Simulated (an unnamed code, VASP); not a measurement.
## Two plane-wave programs on SnS2

File INCAR:

```
SYSTEM = SnS2
  PREC = Accurate
  ENCUT = 500
  EDIFF = 1E-6
  ISMEAR = -4
  SIGMA = 0.05
  LREAL = .FALSE.
  LASPH = .TRUE.
  NELM = 120
  ALGO = Normal
  ISIF = 2
  LWAVE = .FALSE.
  LCHARG = .FALSE.
  GGA = PE
  IVDW = 12
  NBANDS = 20
  GGA_COMPAT = .FALSE.
```

The input KPOINTS:

```
Automatic mesh
0
G
  12 12 6
  0 0 0
```

The input POSCAR:

```
SnS2
1.0
    3.6697414776      0.0000000000      0.0000000000
   -1.8348707388      3.1463084515      0.0000000000
    0.0000000000      0.0000000000      5.7999210185
Sn S
1 2
Direct
    0.0000000000      0.0000000000      0.0000000000
    0.6666666667      0.3333333333      0.2548559188
    0.3333333333      0.6666666667      0.7451440812
```

Input for the unnamed code:

```yaml
crystal:
  lattice:
    - [3.6697414776, 0.0, 0.0]
    - [-1.8348707388, 3.1463084515, 0.0]
    - [0.0, 0.0, 5.7999210185]
  atoms:
    - { symbol: Sn, position: [0.0, 0.0, 0.0] }
    - { symbol: S, position: [0.6666666667, 0.3333333333, 0.2548559188] }
    - { symbol: S, position: [0.3333333333, 0.6666666667, 0.7451440812] }
basis:
  ecutwfc: 420
kpoints:
  mp_grid: { grid: [12, 12, 6] }
hamiltonian:
  xc: pbe
  dispersion: d3bj
scf:
  occupations: { method: tetrahedron_uncorrected }
output:
  forces: true
  eigenvalues: true
  stress: true
```

Alike in both runs: task single point; functional PBE; dispersion D3(BJ); k mesh 12 × 12 × 6; no spin polarisation.

```csv
,VASP,unnamed code
version,VASP 6.6.1,unnamed code
potentials or method,"VASP PAW PBE potentials, release 64 (Sn_d, S)","scalar-relativistic, plane waves, PAW"
plane-wave cutoff (eV),500,420
occupations,tetrahedron,tetrahedron-uncorrected
valence electrons in the cell,26,26
```

|  | VASP | unnamed code | unnamed code less VASP |
| --- | --- | --- | --- |
| gap on the k mesh at the Fermi level (eV) | 1.25 | 1.24 | -0.010 |
| pressure (GPa) | 0.7 | 0.8 | +0.11 |
| traceless stress, the component that is largest in VASP (GPa) | 0.61 | 0.62 | +0.014 |
| rms of the force components (eV/Å) | 0.026 | 0.030 | +0.0036 |

Atom by atom the forces differ by 0.004 eV/Å (rms over components). The unnamed code's warnings: band table not solved further.

Cost of the runs:

- unnamed code: 15 s of wall time on 1 thread of an Intel Xeon Platinum 8259CL (Skylake/Cascade Lake), started by `dft run input.yaml --threads 1 --pin off --max-ram 2560MiB --backend cpu --events-out ev --progress --plain --runs-dir out`.

Each run was timed once on a host shared with other jobs, which can slow it. A run may also have computed things that aren't shown. The unnamed code was a development build.
